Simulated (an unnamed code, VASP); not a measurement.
**Two plane-wave programs on Al9H**

```
Al H
1.0
     2.85432    0.00000    0.00000
    -1.42716    9.70333    0.00000
     0.00000    0.00000   21.79027
Al H
9 1
Direct
  0.53245 0.06490 0.18357
  0.67097 0.34194 0.22928
  0.29867 0.59735 0.23842
  0.92638 0.85275 0.24756
  0.06397 0.12774 0.29371
  0.19959 0.40427 0.34526
  0.82885 0.65971 0.35245
  0.45264 0.91113 0.36076
  0.59252 0.18146 0.40340
  0.46752 0.05646 0.55347
```

Alike in both runs: task single point; functional PBE; k mesh 9 × 3 × 1; occupations gaussian, width 0.1 eV; no spin polarisation.

```csv
,VASP,unnamed code
version,VASP 6.6.1,unnamed code
potentials or method,"VASP PAW PBE potentials, release 64 (Al, H)","scalar-relativistic, plane waves, PAW"
plane-wave cutoff (eV),520,420
valence electrons in the cell,28,28
```

```csv
,VASP,unnamed code,unnamed code less VASP
gap on the k mesh at the Fermi level (eV),none,none,-
rms of the force components (eV/Å),0.107,0.107,+0.0003
```

Atom by atom the forces differ by 0.001 eV/Å (rms over components). A gap of «none» marks a metal or a gap that the smearing closes. The functional is the same, so the differences come from potentials, cutoffs and numerics.

How long it took:

|  | VASP | unnamed code |
| --- | --- | --- |
| wall time | not given | 17 s |
| run on | 1 core | 1 thread |
| processor | AMD EPYC 9R45 (Zen 5) | Intel Xeon 6975P-C (Granite Rapids) |
| launch command | `mpirun -np 1 vasp_std > vasp.out` | `dft run input.yaml --threads 1 --pin off --max-ram 3072MiB --backend cpu --events-out ev --progress --plain --runs-dir out` |

Each time is that of a single run on a host shared with other jobs, which can slow it. A run may also have computed things that aren't shown. The unnamed code was a development build.
